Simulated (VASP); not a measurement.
# Hf in VASP: a series of runs, part 3 of 3

VASP 6.6.1. Earlier steps stand in the parts before.

### 6 Single point, B3LYP5

The input, POSCAR:

```
Hf
1.0
    3.1967000000      0.0000000000      0.0000000000
   -1.5983500000      2.7684234083      0.0000000000
    0.0000000000      0.0000000000      5.0578000000
Hf
2
Direct
    0.6666666667      0.3333333333      0.7500000000
    0.3333333333      0.6666666667      0.2500000000
```

The input, INCAR.step1:

```
ALGO = Normal
EDIFF = 1E-5
ENCUT = 400
GGA = PE
GGA_COMPAT = F
ISIF = 2
ISMEAR = -1
LASPH = T
LCHARG = F
LREAL = F
LWAVE = T
NBANDS = 17
NELM = 120
PREC = Accurate
SIGMA = 0.05
```

The input, INCAR.step2:

```
AEXX = 0.2
AGGAC = 0.81
AGGAX = 0.72
ALDAC = 0.19
ALGO = Normal
EDIFF = 1E-6
ENCUT = 400
GGA = B5
GGA_COMPAT = F
ISIF = 2
ISMEAR = -1
ISTART = 1
LASPH = T
LCHARG = F
LHFCALC = T
LREAL = F
LWAVE = F
NBANDS = 17
NELM = 120
PREC = Accurate
PRECFOCK = Normal
SIGMA = 0.05
```

The input, KPOINTS:

```
k-points
0
Gamma
  6 6 3
```

Potentials or basis: VASP PAW PBE potentials, release 64 (Hf_pv).

Launch:

```
$ cat potpaw_PBE.64/Hf_pv/POTCAR > POTCAR
$ cp INCAR.step1 INCAR
$ mpirun -np 1 vasp_std > vasp.out
$ cp INCAR.step2 INCAR
$ mpirun -np 1 vasp_std > vasp.out
```

OUTCAR:

```text
AEXX = 0.2
   EDIFF = 1E-6
   ENCUT = 400
   GGA = B5
   ISIF = 2
   ISMEAR = -1
   ISTART = 1
   LASPH = T
   LHFCALC = T
   LREAL = F
   NELM = 120
   PREC = Accurate
   PRECFOCK = Normal

 ion  position               nearest neighbor table
   1  0.667  0.333  0.750-   2 3.13   2 3.13   2 3.13   2 3.13   2 3.13   2 3.13
   2  0.333  0.667  0.250-   1 3.13   1 3.13   1 3.13   1 3.13   1 3.13   1 3.13

  LATTYP: Found a hexagonal cell.
 ALAT       =     3.1967000000
 C/A-ratio  =     1.5821941377

  Lattice vectors:

 A1 = (   3.1967000000,   0.0000000000,   0.0000000000)
 A2 = (  -1.5983500000,   2.7684234083,   0.0000000000)
 A3 = (   0.0000000000,   0.0000000000,   5.0578000000)

Analysis of symmetry for initial positions (statically):
=====================================================================
 Subroutine PRICEL returns:
 Original cell was already a primitive cell.

 Routine SETGRP: Setting up the symmetry group for a
 hexagonal supercell.

[... 161 lines left out ...]
  free energy    TOTEN  =       -21.20529605 eV

  energy without entropy =      -21.19806984  energy(sigma->0) =      -21.20168295

 E-fermi :   5.4416     XC(G=0):  -8.8984

 val. band max:        5.4071287499   @ k =   0.1667  -0.0000   0.3333
 cond. band min:       5.8149226520   @ k =   0.3333   0.1667   0.3333
 fundamental gap:      0.4077939021
 Fermi energy:         5.4416120506

 k-point     1 :       0.0000    0.0000    0.0000
  band No.  band energies     occupation
      1     -28.0758      2.00000
      2     -27.2129      2.00000
      3     -27.2129      2.00000
      4     -27.1158      2.00000
      5     -27.0747      2.00000
      6     -27.0747      2.00000
[... 257 lines left out ...]
      4     -27.4930      2.00000
      5     -27.2821      2.00000
      6     -27.2821      2.00000
[... 9 lines left out ...]
     16      11.1799      0.00000
     17      13.3622      0.00000

------------------------ aborting loop because EDIFF is reached ----------------------------------------

  FORCE on cell =-STRESS in cart. coord.  units (eV):
  Direction    XX          YY          ZZ          XY          YZ          ZX
  --------------------------------------------------------------------------------------
  -------------------------------------------------------------------------------------
  Total        0.9515010      0.9515010      0.1923681     -0.0000000      0.0000000      0.0000000
  in kB       34.0583645     34.0583645      6.8856914     -0.0000000      0.0000000      0.0000000
  external PRESSURE =      25.0008068 kB  Pullay stress =       0.0000000 kB

 VOLUME and BASIS-vectors are now :
 -----------------------------------------------------------------------------
  energy-cutoff  :      400.00
  volume of cell :       44.76
      direct lattice vectors                 reciprocal lattice vectors
     3.196700000  0.000000000  0.000000000     0.312822598  0.180608211  0.000000000
    -1.598350000  2.768423408  0.000000000     0.000000000  0.361216423  0.000000000
     0.000000000  0.000000000  5.057800000     0.000000000  0.000000000  0.197714421

 POSITION                                       TOTAL-FORCE (eV/Angst)
 -----------------------------------------------------------------------------------
      1.59835      0.92281      3.79335        -0.000000      0.000000     -0.000000
     -0.00000      1.84562      1.26445         0.000000      0.000000      0.000000
 -----------------------------------------------------------------------------------
    total drift:                               -0.000000      0.000000      0.000000

  FREE ENERGIE OF THE ION-ELECTRON SYSTEM (eV)
  ---------------------------------------------------
  free  energy   TOTEN  =       -21.2052960481 eV

  energy  without entropy=      -21.1980698437  energy(sigma->0) =      -21.20168295
```

OSZICAR.step1:

```text
N       E                     dE             d eps       ncg     rms          rms(c)
DAV:   1     0.430245353291E+02    0.43025E+02   -0.10065E+04   476   0.923E+02
DAV:   2    -0.189972973329E+02   -0.62022E+02   -0.60605E+02   639   0.220E+02
DAV:   3    -0.205102783150E+02   -0.15130E+01   -0.15032E+01   566   0.247E+01
DAV:   4    -0.205221269253E+02   -0.11849E-01   -0.11843E-01   645   0.270E+00
DAV:   5    -0.205222520504E+02   -0.12513E-03   -0.12509E-03   611   0.233E-01    0.659E+01
DAV:   6    -0.199992234767E+02    0.52303E+00   -0.49002E-01   562   0.451E+00    0.392E+01
DAV:   7    -0.198163160035E+02    0.18291E+00   -0.84377E-01   574   0.566E+00    0.194E+00
DAV:   8    -0.198054041065E+02    0.10912E-01   -0.54019E-02   565   0.151E+00    0.222E-01
DAV:   9    -0.198055132824E+02   -0.10918E-03   -0.11817E-03   669   0.242E-01    0.180E-01
DAV:  10    -0.198054989210E+02    0.14361E-04   -0.70355E-05   550   0.557E-02    0.235E-01
DAV:  11    -0.198055012730E+02   -0.23520E-05   -0.66338E-06   339   0.186E-02
   1 F= -.19805501E+02 E0= -.19793618E+02  d E =-.237659E-01
```

It took 28 min on 1 thread of Oxide Virtual Turin-like, shared host; peak memory 0.13 GiB.

Results:

```
Free energy            : -21.2053 eV
Pressure               : 2.5 GPa
Band gap on the k mesh : zero (bands 10 and 11 overlap by 2.03 eV)
```

Caveat: the k points lie up to 0.41 Å⁻¹ apart, too coarse for converged energies and pressures of a metal; the PAW data sets were made with another functional, which shifts forces and pressure a little; spin-orbit coupling is left out, which moves the levels of the heavy elements.

### 7 Summary

| level | cell | k mesh | cutoff (eV) | smearing | dipole correction | grid for exact exchange (PRECFOCK) | share of exact exchange | gap on the mesh (eV) | pressure (GPa) |
| --- | --- | --- | --- | --- | --- | --- | --- | --- | --- |
| PBE | a = 3.197, b = 3.197, c = 5.058 Å, angles 90.0, 90.0, 120.0°, 2 atoms, atomic positions A | 8 × 8 × 5 | 400 | methfessel-paxton 0.1 eV | - | - | - | none | 0.5 |
| r2SCAN0 | a = 3.197, b = 3.197, c = 5.058 Å, angles 90.0, 90.0, 120.0°, 2 atoms, atomic positions B | 5 × 5 × 3 | 520 | fermi-dirac 0.05 eV | no | Normal | 0.25 | none | -1.9 |
| r2SCANh | a = 3.197, b = 3.197, c = 5.058 Å, angles 90.0, 90.0, 120.0°, 2 atoms, atomic positions B | 5 × 5 × 3 | 520 | fermi-dirac 0.05 eV | no | Normal | 0.1 | none | -1.7 |
| PBE0 | a = 3.218, b = 3.218, c = 5.091 Å, angles 90.0, 90.0, 120.0°, 2 atoms, atomic positions B | 6 × 6 × 4 | 520 | fermi-dirac 0.05 eV | no | Normal | 0.25 | none | -2.0 |
| B3LYP5 | a = 3.197, b = 3.197, c = 5.058 Å, angles 90.0, 90.0, 120.0°, 2 atoms, atomic positions B | 6 × 6 × 3 | 400 | fermi-dirac 0.05 eV | no | Normal | 0.2 | none | 2.5 |

Alike in all rows: task single point; potentials or basis VASP PAW PBE potentials, release 64 (Hf_pv); no spin polarisation.

Caveats: some runs use coarse meshes; spin-orbit coupling is left out, which moves the levels of the heavy elements; the PAW data sets were made with another functional, which shifts forces and pressure a little (at least some runs).

Absolute energies hang on the potentials; compare differences alone.

The gap in the log of VASP goes by the Fermi energy; the results here count the filled bands.